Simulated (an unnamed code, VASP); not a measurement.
# Fe: VASP beside the unnamed code

```xyz
1
Lattice="-1.4147 1.4147 1.4147 1.4147 -1.4147 1.4147 1.4147 1.4147 -1.4147" Properties=species:S:1:pos:R:3 pbc="T T T"
Fe    0.0000    0.0000    0.0000
```

Alike in both runs: task single point; functional r2SCAN; k mesh 22 × 22 × 22; occupations gaussian, width 0.05 eV; collinear spin.

|  | VASP | unnamed code |
| --- | --- | --- |
| version | VASP 6.6.1 | unnamed code |
| potentials or method | VASP PAW PBE potentials, release 64 (Fe) | scalar-relativistic, plane waves, PAW |
| plane-wave cutoff (eV) | 520 | 500 |
| valence electrons in the cell | 8 | 16 |

```tsv
	VASP	unnamed code	unnamed code less VASP
gap on the k mesh at the Fermi level (eV)	none	none	-
pressure (GPa)	7.2	7.4	+0.20
net moment per atom (μB)	2.61	2.60	-0.005
size of the moment on the site where the two differ most (μB)	2.67	2.75	+0.086
```

VASP's potentials were made for PBE, not for r2SCAN. Site moments also hang on the region over which each program counts them. A gap of «none» marks a metal or a gap that the smearing closes. VASP's potentials hold 8 valence electrons a cell and the unnamed code's 16, so a difference there can come from the potentials and not from the codes. The unnamed code's warnings: stability check not made.

Time and hardware:

- unnamed code: 31 s of wall time on 1 thread of an Intel Xeon at 2.7 GHz, started by `dft run input.yaml --threads 1 --pin off --max-ram 2560MiB --backend cpu --events-out ev --progress --plain --runs-dir out`.

Each run was timed once on a shared host, so it is rough. A time includes anything else that the run computed. The unnamed code was a development build.
